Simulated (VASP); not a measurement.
CmSe2, 3 atoms in the cell. The structure is cubic, space group Fm-3m (No. 225). The conventional cell has a = 6.809 Å, b = 6.809 Å, c = 6.809 Å, α = 90.00°, β = 90.00°, γ = 90.00°. Cm (site symmetry m-3m) has 8 Se at 2.95 Å within 3.9 Å. Se (site symmetry -43m) has 4 Cm at 2.95 Å and 6 Se at 3.40 Å within 3.9 Å. 

| Quantity | Value |
| --- | --- |
| Program | VASP 6.6.1 |
| Task | single point |
| Functional | LDA |
| Potentials or basis | VASP PAW LDA potentials, release 64 (Cm, Se) |
| Cutoff | 520 eV |
| k mesh | 5 × 5 × 5 |
| Occupations | gaussian, width 0.05 eV |
| Spin | collinear spin |
| Starting moments | [6.0, 0.0, 0.0] μB |
| Hubbard terms | Cm f U = 6.0 eV |
| Dipole correction | no |
| Further INCAR settings | ALGO = Normal; EDIFF = 1e-06; NBANDS = 26 |

Potentials or basis: VASP PAW LDA potentials, release 64 (Cm, Se).

Run with:

```console
$ cat potpaw_LDA.64/Cm/POTCAR potpaw_LDA.64/Se/POTCAR > POTCAR
$ mpirun -np 1 vasp_std > vasp.out
```

Hardware: 1 thread of Intel(R) Xeon(R) 6975P-C (Granite Rapids), on a shared host.

Estimate the wall time of this run.

Run time: 30 s on 1 thread of Intel(R) Xeon(R) 6975P-C (Granite Rapids) (shared host), peak memory 0.21 GiB. Counts: scf iterations 24, k points 10.
